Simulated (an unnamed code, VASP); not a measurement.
## CoO: VASP beside the unnamed code

```xyz
2
Lattice="1.5453 0.8922 2.2985 -1.5453 0.8922 2.2985 0.0000 -1.7844 2.2985" Properties=species:S:1:pos:R:3 pbc="T T T"
Co    0.0000    0.0000    0.0000
O     0.0000    0.0000    3.4477
```

Alike in both runs: task relaxation of cell and atoms; functional PBEsol; k mesh 18 × 18 × 18; occupations gaussian, width 0.1 eV; collinear spin.

|  | VASP | unnamed code |
| --- | --- | --- |
| version | VASP 6.6.1 | unnamed code |
| potentials or method | VASP PAW PBE potentials, release 64 (Co, O) | scalar-relativistic, plane waves, PAW |
| plane-wave cutoff (eV) | 600 | 420 |
| valence electrons in the cell | 15 | 23 |

```tsv
	VASP	unnamed code	unnamed code less VASP
gap on the k mesh at the Fermi level, each at its own relaxed structure (eV)	none	none	-
net moment per atom (μB)	1.32	1.36	+0.038
size of the moment on the site where the two differ most (μB)	0.26	0.29	+0.033
relaxed volume (Å³/atom)	8.90	8.96	+0.057
relaxed length of the cell vector where the two differ most in proportion (Å)	2.828	2.832	+0.0038
```

VASP's potentials were made for PBE, not for PBEsol. Site moments also hang on the region over which each program counts them. A gap of «none» marks a metal or a gap that the smearing closes. VASP's potentials hold 15 valence electrons a cell and the unnamed code's 23, so a difference there can come from the potentials and not from the codes.

Run times:

- unnamed code: 7.3 min of wall time on 1 thread of an Arm Neoverse N1, started by `dft run input.yaml --threads 1 --pin off --max-ram 2560MiB --backend cpu --events-out ev --progress --plain --runs-dir out`.

Each run was timed once on a shared host, so it is rough. The unnamed code's time covers its whole relaxation, of 8 steps. The unnamed code was a development build. These times show the scale of the cost.
